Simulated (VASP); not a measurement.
**HfB2: single point with PBE**

The system is HfB2.

```
Hf B
1.0
     3.14504    0.00000    0.00000
    -1.57252    2.72369    0.00000
     0.00000    0.00000    3.48743
Hf B
1 2
Cartesian
  0.0000 0.0000 0.0000
  0.0000 1.8158 1.7437
  1.5725 0.9079 1.7437
```

* Program: VASP 6.6.1
* Task: single point
* Functional: PBE
* Potentials or basis: VASP PAW PBE potentials, release 64 (Hf_pv, B)
* Cutoff: 500 eV
* k mesh: 15 × 15 × 12
* Occupations: gaussian, width 0.1 eV
* Spin: no spin polarisation

```json
{
 "Pressure": "-0.4 GPa",
 "Band gap on the k mesh": "zero (bands 8 and 9 overlap by 1.03 eV)"
}
```

Stress tensor (GPa, compression positive):
```
-0.46  0.00  0.00
 0.00 -0.46  0.00
 0.00  0.00 -0.18
```

Levels at points of the mesh, in eV from the Fermi level:
```tsv
k point	band 5	band 6	band 7	band 8	band 9	band 10	band 11	band 12
(0.00, 0.00, 0.00)	-3.02	-2.91	-2.91	-2.82	3.97	3.97	4.60	4.60
(0.00, 0.00, 0.50)	-8.37	-1.22	-1.22	0.29	0.29	0.97	0.97	2.18
```

Run time: 63 s on 1 thread of Intel(R) Xeon(R) Processor (Emerald Rapids), with other jobs on the host, peak memory 0.21 GiB.

Caveat: spin-orbit coupling is left out, which moves the levels of the heavy elements.
